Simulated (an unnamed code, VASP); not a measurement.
PtSe2: VASP beside the unnamed code

```
CELL_PARAMETERS angstrom
4.01156 0.00000 0.00000
-2.00578 3.47411 0.00000
0.00000 0.00000 4.36230
ATOMIC_POSITIONS crystal
Pt 0.00000 0.00000 0.00000
Se 0.33333 0.66667 0.25000
Se 0.66667 0.33333 0.75000
```

Alike in both runs: task single point; functional LDA; k mesh 18 × 18 × 10; occupations fermi-dirac, width 0.02 eV; no spin polarisation.

|  | VASP | unnamed code |
| --- | --- | --- |
| version | VASP 6.6.1 | unnamed code |
| potentials or method | VASP PAW LDA potentials, release 64 (Pt, Se) | scalar-relativistic, plane waves, PAW |
| plane-wave cutoff (eV) | 520 | 420 |
| valence electrons in the cell | 22 | 50 |

|  | VASP | unnamed code | unnamed code less VASP |
| --- | --- | --- | --- |
| gap on the k mesh at the Fermi level (eV) | none | none | - |
| pressure (GPa) | -7.3 | -7.6 | -0.30 |
| traceless stress, the component that is largest in VASP (GPa) | 8.30 | 8.45 | +0.151 |
| rms of the force components (eV/Å) | 0.145 | 0.128 | -0.0167 |

LDA's correlation is that of Perdew and Zunger in VASP and of Perdew and Wang (1992) in the unnamed code. Atom by atom the forces differ by 0.017 eV/Å (rms over components). A gap of «none» marks a metal or a gap that the smearing closes. VASP's potentials hold 22 valence electrons a cell and the unnamed code's 50, so a difference there can come from the potentials and not from the codes.

Spin-orbit coupling is off throughout.

Run times:

- unnamed code: 12 s of wall time on 1 thread of an AMD EPYC 9R14 (Zen 4), started by `dft run input.yaml --threads 1 --pin off --max-ram 2560MiB --backend cpu --events-out ev --progress --plain --runs-dir out`.

Each time is that of a single run on a host shared with other jobs, which can slow it. A run may also have computed things that aren't shown. The unnamed code was a development build.
